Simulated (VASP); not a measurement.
A run of VASP 6.6.1:

The input INCAR:

```
SYSTEM = Ca8S
PREC = Accurate ; ENCUT = 520
EDIFF = 1E-6 ; ISMEAR = 0
SIGMA = 0.1 ; LREAL = .False.
LASPH = .True. ; NELM = 60
ALGO = Normal ; ISIF = 2
LWAVE = .False. ; LCHARG = .False.
LDIPOL = .True. ; IDIPOL = 3
DIPOL = 0.5 0.5 0.319 ; GGA = PE
NBANDS = 53
```

KPOINTS

```
Automatic mesh
0
Gamma
  6 6 1
  0 0 0
```

File POSCAR:

```
Ca8S
1.0
    7.8132359333      0.0000000000      0.0000000000
   -3.9066179666      6.7664608040      0.0000000000
    0.0000000000      0.0000000000     18.4977494667
Ca S
8 1
Direct
    0.3333333333      0.1666666667      0.2162425222
    0.3333333333      0.6666666667      0.2162425222
    0.8333333334      0.1666666667      0.2162425222
    0.8333333333      0.6666666667      0.2162425222
    0.1666666667      0.3333333333      0.3783027486
    0.1666666667      0.8333333333      0.3783027486
    0.6666666666      0.3333333333      0.3783027486
    0.6666666666      0.8333333333      0.3783027486
    0.2500000000      0.5000000000      0.4928426171
```

Potentials or basis: VASP PAW PBE potentials, release 64 (Ca_sv, S).

The run is started by

```bash
$ cat potpaw_PBE.64/Ca_sv/POTCAR potpaw_PBE.64/S/POTCAR > POTCAR
$ mpirun -np 1 vasp_std > vasp.out
```

Hardware: 1 thread of AMD EPYC (Zen 3), with other jobs on the host.

Q: How long does it take, and how much memory?

A: Run time: 37 min on 1 thread of AMD EPYC (Zen 3), on a shared host, peak memory 1.2 GiB. Counts: scf iterations 26, k points 13.
